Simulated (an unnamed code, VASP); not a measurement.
One calculation of Mg2O5, two programs

```
Mg O
1.0
     3.12997    0.00000    0.00000
    -1.56498    2.71063    0.00000
     0.00000    0.00000    8.75867
Mg O
2 5
Direct
  0.66667 0.33333 0.85887
  0.33333 0.66667 0.14113
  0.33333 0.66667 0.74358
  0.33333 0.66667 0.58609
  0.66667 0.33333 0.25642
  0.66667 0.33333 0.41391
  0.00000 0.00000 0.00000
```

Alike in both runs: functional PBE; k mesh 6 × 6 × 2; occupations gaussian, width 0.2 eV; no spin polarisation.

The unnamed code relaxed the structure, and its values are those at the end. VASP's run is a single point on that final structure, the one shown.

|  | VASP | unnamed code |
| --- | --- | --- |
| version | VASP 6.6.1 | unnamed code |
| potentials or method | VASP PAW PBE potentials, release 64 (Mg, O) | scalar-relativistic, plane waves, PAW |
| plane-wave cutoff (eV) | 520 | 420 |
| valence electrons in the cell | 34 | 50 |

|  | VASP | unnamed code | unnamed code less VASP |
| --- | --- | --- | --- |
| gap on the k mesh at the Fermi level (eV) | none | none | - |
| pressure (GPa) | 0.1 | 0.1 | -0.04 |
| rms of the force components (eV/Å) | 0.147 | 0.004 | -0.1431 |

A gap of «none» marks a metal or a gap that the smearing closes. The functional is the same, so the differences come from potentials, cutoffs and numerics. VASP's potentials hold 34 valence electrons a cell and the unnamed code's 50, so a difference there can come from the potentials and not from the codes.

The k mesh is coarse, so the values compare programs but aren't converged.

Cost of the runs:

- unnamed code: 23 s of wall time on 1 thread of an Arm Neoverse V2, started by `dft run input.yaml --threads 1 --pin off --max-ram 2560MiB --backend cpu --events-out ev --progress --plain --runs-dir out`.

Each run was timed once on a host shared with other jobs, which can slow it. The unnamed code's time covers its whole relaxation, of 10 steps. The unnamed code was a development build. These times show the scale of the cost.
